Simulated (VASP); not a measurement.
# SiS5 (F-43m) in VASP: notebook, part 2 of 2

VASP 6.6.1. Earlier steps stand in the parts before.

## (4) Single point, PBE

This run uses another cell than the first one, of 28.22 Å³/atom.

INCAR reads:

```
PREC = Accurate
ENCUT = 520
EDIFF = 1E-6
ISMEAR = 0
SIGMA = 0.1
LREAL = F
LASPH = T
NELM = 100
ALGO = Normal
ISIF = 2
LWAVE = F
LCHARG = T
GGA = PE
LELF = T
LVHAR = T
NBANDS = 26
```

KPOINTS reads:

```
regular mesh
0
Gamma
  8 8 8
```

POSCAR reads:

```
SiS5
1.0
    0.0000000000      4.3907132206      4.3907132206
    4.3907132206      0.0000000000      4.3907132206
    4.3907132206      4.3907132206      0.0000000000
Si S
1 5
Direct
    0.7500000000      0.7500000000      0.7500000000
    0.6112077322      0.1663768033      0.6112077322
    0.6112077322      0.6112077322      0.6112077322
    0.1663768033      0.6112077322      0.6112077322
    0.6112077322      0.6112077322      0.1663768033
    0.2500000000      0.2500000000      0.2500000000
```

Potentials or basis: VASP PAW PBE potentials, release 64 (Si, S).

The run is started by

```sh
cat potpaw_PBE.64/Si/POTCAR potpaw_PBE.64/S/POTCAR > POTCAR
mpirun -np 1 vasp_std > vasp.out
```

OUTCAR:

```text
PREC = Accurate
   ENCUT = 520
   EDIFF = 1E-6
   ISMEAR = 0
   LREAL = F
   LASPH = T
   NELM = 100
   ISIF = 2
   GGA = PE

 ion  position               nearest neighbor table
   1  0.750  0.750  0.750-   2 2.11   4 2.11   5 2.11   3 2.11
   2  0.611  0.166  0.611-   1 2.11   3 2.76   4 2.76   5 2.76
   3  0.611  0.611  0.611-   1 2.11   2 2.76   4 2.76   5 2.76
   4  0.166  0.611  0.611-   1 2.11   2 2.76   3 2.76   5 2.76
   5  0.611  0.611  0.166-   1 2.11   2 2.76   3 2.76   4 2.76
   6  0.250  0.250  0.250-

  LATTYP: Found a face centered cubic cell.
 ALAT       =     8.7814264412

  Lattice vectors:

 A1 = (   0.0000000000,   4.3907132206,   4.3907132206)
 A2 = (   4.3907132206,   0.0000000000,   4.3907132206)
 A3 = (   4.3907132206,   4.3907132206,   0.0000000000)

Analysis of symmetry for initial positions (statically):
=====================================================================
 Subroutine PRICEL returns:
 Original cell was already a primitive cell.

 Routine SETGRP: Setting up the symmetry group for a
 face centered cubic supercell.

 Subroutine GETGRP returns: Found 24 space group operations
 (whereof 24 operations were pure point group operations)
 out of a pool of 48 trial point group operations.

The static configuration has the point symmetry T_d .

Analysis of symmetry for dynamics (positions and initial velocities):
=====================================================================
 Subroutine PRICEL returns:
 Original cell was already a primitive cell.

 Routine SETGRP: Setting up the symmetry group for a
 face centered cubic supercell.

 Subroutine GETGRP returns: Found 24 space group operations
 (whereof 24 operations were pure point group operations)
 out of a pool of 48 trial point group operations.

The dynamic configuration has the point symmetry T_d .

[... 120 lines left out ...]
   EFERMI =   0.00;   METHOD = LEGACY
   ISMEAR =     0;   SIGMA  =   0.10  broadening in eV -4-tet -1-fermi 0-gaus
   EFERMI_NEDOS =   21; number of points for ismear=-14 and -15
   IALGO  =     38    algorithm
   IMIX   =      4    mixing-type and parameters
     AMIX     =   0.40;   BMIX     =  1.00
     AMIX_MAG =   1.60;   BMIX_MAG =  1.00
  volume/ion in A,a.u.               =      28.22       190.41
  Fermi-wavevector in a.u.,A,eV,Ry     =   0.958715  1.811708 12.505576  0.919134
  Thomas-Fermi vector in A             =   2.087847
   LORBIT       =      0    0 simple, 1 ext, 2 COOP (PROOUT), +10 PAW based schemes
   GGA     = PE    functional components
   LHFCALC =     F    Hartree Fock is set to
   AEXX    =    0.0000 exact exchange contribution
   IVDW    =     0    specifies the selected vdW correction
   LEPSILON=     F    determine dielectric tensor
   LRPA    =     F    only Hartree local field effects (RPA)
 non-spin polarized calculation
 Gauss-broadening in eV      SIGMA  =   0.10
  energy-cutoff  :      520.00
  volume of cell :      169.29
 maximum number of plane-waves:      4584
 NGX is ok and might be reduce to    48

 number of electron      34.0000000 magnetization

 Free energy of the ion-electron system (eV)
  ---------------------------------------------------
  ext. energy  EPLUGINS =         0.00000000
  ---------------------------------------------------
  free energy    TOTEN  =       -20.65228479 eV

  energy without entropy =      -20.58496551  energy(sigma->0) =      -20.61862515

 E-fermi :   1.0990     XC(G=0):  -7.8275

 val. band max:        1.0971357242   @ k =  -0.3750   0.3750   0.1250
 cond. band min:       1.1077599442   @ k =   0.2500   0.1250   0.0000
 fundamental gap:      0.0106242201
 Fermi energy:         1.0990025500

 k-point     1 :       0.0000    0.0000    0.0000
  band No.  band energies     occupation
      1     -13.2983      2.00000
      2     -10.7027      2.00000
      3     -10.7027      2.00000
      4     -10.7027      2.00000
      5      -9.5865      2.00000
      6      -7.4805      2.00000
[... 685 lines left out ...]
     25       8.0730      0.00000
     26       8.7911      0.00000

 [... further k-points ...]
[... 5 lines left out ...]
  --------------------------------------------------------------------------------------
  -------------------------------------------------------------------------------------
  Total       -0.1088997     -0.1088997     -0.1088997      0.0000000      0.0000000     -0.0000000
  in kB       -1.0306282     -1.0306282     -1.0306282      0.0000000      0.0000000     -0.0000000
  external PRESSURE =      -1.0306282 kB  Pullay stress =       0.0000000 kB

 VOLUME and BASIS-vectors are now :
 -----------------------------------------------------------------------------
  energy-cutoff  :      520.00
  volume of cell :      169.29
      direct lattice vectors                 reciprocal lattice vectors
     0.000000000  4.390713221  4.390713221    -0.113876715  0.113876715  0.113876715
     4.390713221  0.000000000  4.390713221     0.113876715 -0.113876715  0.113876715
     4.390713221  4.390713221  0.000000000     0.113876715  0.113876715 -0.113876715

 POSITION                                       TOTAL-FORCE (eV/Angst)
 -----------------------------------------------------------------------------------
      6.58607      6.58607      6.58607         0.000000      0.000000      0.000000
      3.41415      5.36728      3.41415        -0.024197      0.024197     -0.024197
      5.36728      5.36728      5.36728         0.024197      0.024197      0.024197
      5.36728      3.41415      3.41415         0.024197     -0.024197     -0.024197
      3.41415      3.41415      5.36728        -0.024197     -0.024197      0.024197
      2.19536      2.19536      2.19536         0.000000      0.000000      0.000000
 -----------------------------------------------------------------------------------
    total drift:                                0.000001      0.000001      0.000001

  FREE ENERGIE OF THE ION-ELECTRON SYSTEM (eV)
  ---------------------------------------------------
  free  energy   TOTEN  =       -20.6522847920 eV

  energy  without entropy=      -20.5849655137  energy(sigma->0) =      -20.61862515
```

OSZICAR:

```text
N       E                     dE             d eps       ncg     rms          rms(c)
DAV:   1     0.185957474023E+03    0.18596E+03   -0.13765E+04  1508   0.108E+03
DAV:   2    -0.502674734294E+01   -0.19098E+03   -0.18420E+03  2188   0.192E+02
DAV:   3    -0.205157837519E+02   -0.15489E+02   -0.15174E+02  1796   0.588E+01
DAV:   4    -0.208326894129E+02   -0.31691E+00   -0.31535E+00  2044   0.993E+00
DAV:   5    -0.208410545014E+02   -0.83651E-02   -0.83631E-02  1918   0.158E+00    0.159E+01
DAV:   6    -0.206797978490E+02    0.16126E+00   -0.27550E-01  1694   0.267E+00    0.847E+00
DAV:   7    -0.208694488305E+02   -0.18965E+00   -0.13888E+00  1950   0.257E+00    0.482E+00
DAV:   8    -0.206563246931E+02    0.21312E+00   -0.12086E+00  1952   0.154E+00    0.218E+00
DAV:   9    -0.206528738519E+02    0.34508E-02   -0.22257E-02  1678   0.550E-01    0.465E-01
DAV:  10    -0.206521684147E+02    0.70544E-03   -0.48929E-03  1686   0.289E-01    0.291E-01
DAV:  11    -0.206522726527E+02   -0.10424E-03   -0.42927E-04  1652   0.977E-02    0.480E-02
DAV:  12    -0.206522896090E+02   -0.16956E-04   -0.61696E-05  1592   0.337E-02    0.184E-02
DAV:  13    -0.206522873574E+02    0.22516E-05   -0.16032E-05  1576   0.236E-02    0.158E-02
DAV:  14    -0.206522851987E+02    0.21587E-05   -0.41461E-06  1464   0.850E-03    0.123E-02
DAV:  15    -0.206522847920E+02    0.40670E-06   -0.57682E-07  1136   0.446E-03
   1 F= -.20652285E+02 E0= -.20618625E+02  d E =-.673193E-01
```

stdout:

```text
POSCAR found type information on POSCAR SiS
 POSCAR found :  2 types and       6 ions
 scaLAPACK will be used
 LDA part: xc-table for (Slater+PW92), standard interpolation
 POSCAR, INCAR and KPOINTS ok, starting setup
 FFT: planning ... GRIDC
 FFT: planning ... GRID_SOFT
 FFT: planning ... GRID
 WAVECAR not read
 entering main loop
```

Run time: 2.2 min. Hardware: 1 thread of Intel Xeon 8481C, shared host; peak memory 0.36 GiB.

What came out:

| Property | Result |
| --- | --- |
| Free energy | -20.6523 eV |
| Pressure | -0.1 GPa |
| Largest force | 0.042 eV/Å |
| Band gap on the k mesh | zero (bands 17 and 18 overlap by 0.52 eV) |

Forces on the atoms (eV/Å):
```
Si   0.000  0.000  0.000
S   -0.024  0.024 -0.024
S    0.024  0.024  0.024
S    0.024 -0.024 -0.024
S   -0.024 -0.024  0.024
S    0.000  0.000  0.000
```

## (5) Single point, PBE

This run uses another cell than the first one, of 28.22 Å³/atom.

INCAR reads:

```
SYSTEM = SiS5
PREC = Accurate
ENCUT = 520
EDIFF = 1E-7
ISMEAR = 0
SIGMA = 0.1
LREAL = .FALSE.
LASPH = .TRUE.
NELM = 60
ALGO = Normal
ISIF = 2
LWAVE = .FALSE.
LCHARG = .FALSE.
GGA = PE
NBANDS = 26
```

KPOINTS reads:

```
Automatic mesh
0
G
  8 8 8
  0 0 0
```

POSCAR is that of step 4.

The run is started by

```sh
cat potpaw_PBE.64/Si/POTCAR potpaw_PBE.64/S/POTCAR > POTCAR
mpirun -np 1 vasp_std > vasp.out
```

Run time: 2.2 min. Hardware: 1 thread of Intel Xeon 8481C, shared host; peak memory 0.36 GiB.

The run converged. Its results:

* Free energy: -20.6523 eV
* Pressure: -0.1 GPa
* Largest force: 0.042 eV/Å
* Band gap on the k mesh: zero (bands 17 and 18 overlap by 0.52 eV)

Forces on the atoms (eV/Å):
```
Si   0.000  0.000  0.000
S   -0.024  0.024 -0.024
S    0.024  0.024  0.024
S    0.024 -0.024 -0.024
S   -0.024 -0.024  0.024
S    0.000  0.000  0.000
```

Levels at points of the mesh, in eV from the Fermi level:
| k point | band 14 | band 15 | band 16 | band 17 | band 18 | band 19 | band 20 | band 21 |
| --- | --- | --- | --- | --- | --- | --- | --- | --- |
| (0.00, 0.00, 0.00) | -0.86 | 0.36 | 0.36 | 0.36 | 0.62 | 0.62 | 0.62 | 2.51 |
| (0.50, 0.00, 0.00) | -1.84 | -0.51 | 0.00 | 0.00 | 0.31 | 0.31 | 0.63 | 3.74 |
| (0.50, 0.50, 0.00) | -1.53 | -0.91 | -0.34 | -0.05 | -0.05 | 0.36 | 0.36 | 4.99 |

## (6) Relaxation of cell and atoms, PBE

INCAR reads:

```
SYSTEM = SiS5
  PREC = Accurate
  ENCUT = 600
  EDIFF = 1E-6
  ISMEAR = 0
  SIGMA = 0.1
  LREAL = .False.
  LASPH = .True.
  NELM = 60
  ALGO = Normal
  ISIF = 3
  LWAVE = .False.
  LCHARG = .False.
  GGA = PE
  IBRION = 2
  NSW = 90
  EDIFFG = -0.04
```

KPOINTS reads:

```
Automatic mesh
0
Gamma
  4 4 4
  0 0 0
```

POSCAR reads:

```
SiS5
1.0
    0.0000000000      4.2422607300      4.2422607300
    4.2422607300      0.0000000000      4.2422607300
    4.2422607300      4.2422607300      0.0000000000
Si S
1 5
Direct
    0.2500000000      0.2500000000      0.2500000000
    0.3649620000      0.3649620000      0.3649620000
    0.3649620000      0.3649620000      0.9051139900
    0.3649620000      0.9051139900      0.3649620000
    0.9051139900      0.3649620000      0.3649620000
    0.7500000000      0.7500000000      0.7500000000
```

Potentials or basis: VASP PAW PBE potentials, release 64 (Si, S).

The run is started by

```sh
cat potpaw_PBE.64/Si/POTCAR potpaw_PBE.64/S/POTCAR > POTCAR
mpirun -np 1 vasp_std > vasp.out
```

Wall time 7 min (1 thread of Intel Xeon 8481C, shared host); peak memory 0.34 GiB.

It converged, with:

```
Free energy                           : -20.7083 eV
Relaxed volume                        : 27.88 Å³/atom
Relaxed cell                          : a = 6.185 Å, b = 6.185 Å, c = 6.185 Å, α = 60.00°, β = 60.00°, γ = 60.00°
Space group after relaxing (to 0.1 Å) : F-43m (No. 216)
Energy gained by relaxing             : 1822.6 meV/atom
Ionic steps                           : 13
Pressure after relaxing               : 0.2 GPa
Band gap on the k mesh                : zero (bands 17 and 18 overlap by 0.56 eV)
```

Forces in eV/Å, atoms in the order of the input:
```
Si   0.000  0.000  0.000
S   -0.001 -0.001 -0.001
S    0.001  0.001 -0.001
S    0.001 -0.001  0.001
S   -0.001  0.001  0.001
S    0.000  0.000  0.000
```

Step by step:
```
step  energy change (eV)  largest force (eV/Å)  pressure (GPa)  volume (Å³)
   1              0.0000               18.0888           41.68       152.69
   2             -4.2243                0.7652           -2.37       350.72
   3             -4.6652                0.4141           -3.10       333.15
   4             -5.0700                0.1990           -3.75       317.38
   5             -8.7387                1.1313           -6.40       225.09
   6            -10.7874                0.2071           -2.59       186.56
   7            -10.6579                1.5727            2.35       173.76
   8            -10.8383                0.2218           -1.37       182.49
   9            -10.8399                0.3373           -1.05       181.56
  10            -10.8814                0.3440           -0.63       177.25
  11            -10.9254                0.2910            0.70       167.08
  12            -10.9300                0.2103           -0.16       167.45
  13            -10.9353                0.0025            0.18       167.29
```

Final structure:
```xyz
6
Lattice="0.0000 4.3733 4.3733 4.3733 0.0000 4.3733 4.3733 4.3733 0.0000" Properties=species:S:1:pos:R:3 pbc="T T T"
Si    2.1867    2.1867    2.1867
S     3.4055    3.4055    3.4055
S     5.3412    5.3412    3.4055
S     5.3412    3.4055    5.3412
S     3.4055    5.3412    5.3412
S     6.5600    6.5600    6.5600
```

Levels at points of the mesh, in eV from the Fermi level:
```csv
k point,band 13,band 14,band 15,band 16,band 17,band 18,band 19,band 20,band 21
"(0.00, 0.00, 0.00)",-0.87,-0.87,0.43,0.43,0.43,0.70,0.70,0.70,2.51
"(0.50, 0.00, 0.00)",-1.82,-1.82,-0.55,0.02,0.02,0.37,0.37,0.71,3.74
"(0.50, 0.50, 0.00)",-2.12,-1.53,-0.85,-0.38,-0.07,-0.07,0.44,0.44,5.01
```

## (7) Relaxation of cell and atoms, PBE

This run uses another cell than the first one, of 28.15 Å³/atom.

INCAR reads:

```
SYSTEM = SiS5
PREC = Accurate
ENCUT = 600
EDIFF = 1E-6
ISMEAR = 0
SIGMA = 0.1
LREAL = .FALSE.
LASPH = .TRUE.
NELM = 100
ALGO = Normal
ISIF = 3
LWAVE = .FALSE.
LCHARG = .FALSE.
GGA = PE
IBRION = 2
NSW = 100
EDIFFG = -0.01
```

KPOINTS reads:

```
regular mesh
0
G
  8 8 8
  0 0 0
```

POSCAR reads:

```
SiS5
1.0
    0.0000000000      4.3871754749      4.3871754749
    4.3871754749      0.0000000000      4.3871754749
    4.3871754749      4.3871754749      0.0000000000
Si S
1 5
Direct
    0.7500000000      0.7500000000      0.7500000000
    0.6107081289      0.1678756133      0.6107081289
    0.6107081289      0.6107081289      0.6107081289
    0.1678756133      0.6107081289      0.6107081289
    0.6107081289      0.6107081289      0.1678756133
    0.2500000000      0.2500000000      0.2500000000
```

The run is started by

```sh
cat potpaw_PBE.64/Si/POTCAR potpaw_PBE.64/S/POTCAR > POTCAR
mpirun -np 1 vasp_std > vasp.out
```

Wall time 6.7 min (1 thread of Intel Xeon 8481C, shared host); peak memory 0.41 GiB.

The run converged. Its results:

```yaml
Free_energy: -20.6530 eV
Relaxed_volume: 28.20 Å³/atom
Relaxed_cell: a = 6.208 Å, b = 6.208 Å, c = 6.208 Å, α = 60.00°, β = 60.00°, γ = 60.00°
Space_group_after_relaxing_to_0.1_Å: F-43m (No. 216)
Energy_gained_by_relaxing: 0.5 meV/atom
Ionic_steps: 5
Pressure_after_relaxing: 0.0 GPa
Band_gap_on_the_k_mesh: zero (bands 17 and 18 overlap by 0.52 eV)
```

Step by step:
| step | energy change (eV) | largest force (eV/Å) | pressure (GPa) | volume (Å³) |
| --- | --- | --- | --- | --- |
| 1 | 0.0000 | 0.1508 | -0.19 | 168.88 |
| 2 | -0.0022 | 0.0029 | 0.19 | 168.09 |
| 3 | -0.0023 | 0.0223 | 0.13 | 168.21 |
| 4 | -0.0027 | 0.0109 | 0.07 | 168.68 |
| 5 | -0.0028 | 0.0011 | 0.01 | 169.19 |

Final structure:
```
Si S
1.0
     0.00000    4.38988    4.38988
     4.38988    0.00000    4.38988
     4.38988    4.38988    0.00000
Si S
1 5
Direct
  0.75000 0.75000 0.75000
  0.61136 0.16591 0.61136
  0.61136 0.61136 0.61136
  0.16591 0.61136 0.61136
  0.61136 0.61136 0.16591
  0.25000 0.25000 0.25000
```

Levels at points of the mesh, in eV from the Fermi level:
| k point | band 13 | band 14 | band 15 | band 16 | band 17 | band 18 | band 19 | band 20 | band 21 |
| --- | --- | --- | --- | --- | --- | --- | --- | --- | --- |
| (0.00, 0.00, 0.00) | -0.86 | -0.86 | 0.36 | 0.36 | 0.36 | 0.62 | 0.62 | 0.62 | 2.55 |
| (0.50, 0.00, 0.00) | -1.85 | -1.85 | -0.51 | -0.01 | -0.01 | 0.31 | 0.31 | 0.63 | 3.76 |
| (0.50, 0.50, 0.00) | -2.15 | -1.52 | -0.92 | -0.34 | -0.05 | -0.05 | 0.36 | 0.36 | 5.01 |

## (8) Summary

| task | cell | k mesh | cutoff (eV) | gap on the mesh (eV) | pressure (GPa) | relaxed volume (Å³/atom) | largest force (eV/Å) |
| --- | --- | --- | --- | --- | --- | --- | --- |
| single point | a = 5.999 Å, angles 60.0°, 6 atoms, atomic positions A | 4 × 4 × 4 | 520 | none | 41.7 | - | 18.09 |
| single point | a = 6.204 Å, angles 60.0°, 6 atoms, atomic positions B | 4 × 4 × 4 | 520 | none | -0.2 | - | 0.05 |
| single point | a = 6.209 Å, angles 60.0°, 6 atoms, atomic positions C | 8 × 8 × 8 | 520 | none | -0.1 | - | 0.04 |
| relaxation of cell and atoms | relaxed from a = 5.999 Å, angles 60.0°, 6 atoms, atomic positions A | 4 × 4 × 4 | 600 | none | 0.2 | 27.88 | - |
| relaxation of cell and atoms | relaxed from a = 6.204 Å, angles 60.0°, 6 atoms, atomic positions B | 8 × 8 × 8 | 600 | none | 0.0 | 28.20 | - |

Alike in all rows: level PBE; potentials or basis VASP PAW PBE potentials, release 64 (Si, S); no spin polarisation; smearing gaussian 0.1 eV.

Caveats: the cell stands under pressure (at least some runs); forces of over 1 eV/Å act on the atoms, so gaps and moduli don't describe the material at rest (at least some runs).

Absolute energies hang on the potentials; compare differences alone.

The gap in the log of VASP goes by the Fermi energy; the results here count the filled bands.